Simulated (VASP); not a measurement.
Write the native input for VASP 6.6.1 that does the following.

| Quantity | Value |
| --- | --- |
| Task | relaxation of cell and atoms |
| Functional | LDA |
| Potentials or basis | VASP PAW LDA potentials, release 64 (Ir) |
| Cutoff | 500 eV |
| k mesh | 18 × 18 × 17 |
| Occupations | fermi-dirac, width 0.08 eV |
| Spin | no spin polarisation |
| Target pressure | 130 GPa |
| Dipole correction | no |
| Further INCAR settings | ALGO = Normal; EDIFF = 1e-07; IBRION = 2; EDIFFG = -0.005; NSW = 32; ISIF = 3 |

The structure of Ir lies in POSCAR:

```
Ir
1.0
    2.4393201976      0.0000000000      0.0000000000
   -1.2196600988      2.1125132591      0.0000000000
    0.0000000000      0.0000000000      2.3403545367
Ir
1
Direct
    0.0000000000      0.0000000000      0.0000000000
```

This isn't the form of Ir at room conditions, which is fcc.

These files were run (other wordings do the same):

INCAR

```
SYSTEM = Ir
PREC = Accurate ; ENCUT = 500
EDIFF = 1E-7 ; ISMEAR = -1
SIGMA = 0.08 ; LREAL = .False.
LASPH = .True. ; NELM = 120
ALGO = Normal ; ISIF = 3
LWAVE = .False. ; LCHARG = .False.
IBRION = 2 ; NSW = 32
EDIFFG = -0.005 ; PSTRESS = 1300.0
GGA_COMPAT = .False. ; NELMIN = 4
```

KPOINTS

```
Automatic mesh
0
Gamma
  18 18 17
  0 0 0
```

Potentials or basis: VASP PAW LDA potentials, release 64 (Ir).

Launch:

```sh
$ cat potpaw_LDA.64/Ir/POTCAR > POTCAR
$ mpirun -np 1 vasp_std > vasp.out
```

Results of the run:

* Relaxed volume: 12.12 Å³/atom
* Relaxed cell: a = 2.444 Å, b = 2.444 Å, c = 2.342 Å, α = 90.00°, β = 90.00°, γ = 120.00°
* Space group after relaxing (to 0.1 Å): P6/mmm (No. 191)
* Energy change on relaxing (the run minimises the enthalpy): -47.2 meV/atom
* Ionic steps: 9
* Pressure after relaxing: 130.0 GPa
* Band gap on the k mesh: zero (an odd number of electrons rules out a gap without spin polarisation)

Caveat: the cell is relaxed towards a set pressure, so the run minimises the enthalpy, not the energy; spin-orbit coupling is left out, which moves the levels of the heavy elements.

Run time: 3.2 min on 1 thread of Intel Xeon 8481C (shared host), peak memory 0.15 GiB.
